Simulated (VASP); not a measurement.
Input of a VASP 6.6.1 run:

Contents of INCAR:

```
SYSTEM = I
PREC = Accurate ; ENCUT = 520
EDIFF = 1E-6 ; ISMEAR = 0
SIGMA = 0.01 ; LREAL = .False.
LASPH = .True. ; NELM = 60
ALGO = Normal ; ISIF = 2
LWAVE = .False. ; LCHARG = .False.
GGA = PE ; NBANDS = 22
```

KPOINTS

```
regular mesh
0
Gamma
  6 6 4
  0 0 0
```

File POSCAR:

```
I
1.0
    3.8714391430     -2.3224371883      0.0000000000
    3.8714391430      2.3224371883      0.0000000000
    0.0000000000      0.0000000000      9.8640677120
I
4
Direct
    0.8452745256      0.1547254744      0.8800124193
    0.3452745256      0.6547254744      0.6199875807
    0.1547254744      0.8452745256      0.1199875807
    0.6547254744      0.3452745256      0.3800124193
```

Potentials or basis: VASP PAW PBE potentials, release 64 (I).

Launch:

```sh
$ cat potpaw_PBE.64/I/POTCAR > POTCAR
$ mpirun -np 1 vasp_std > vasp.out
```

(1) Predict the band gap on the k mesh.

(2) Estimate the largest force.

(3) Estimate the pressure.

## Answers

(1) 1.03 eV (least direct gap 1.11 eV).

(2) 0.201 eV/Å.

(3) 0.5 GPa.

Caveat: spin-orbit coupling is left out, which moves the levels of the heavy elements.

Time and hardware: the PBE single point behind this (4 atoms in its input) took 2.2 min (wall time) on one MPI rank of Intel Xeon 8259CL. The host was shared, so the time is rough.
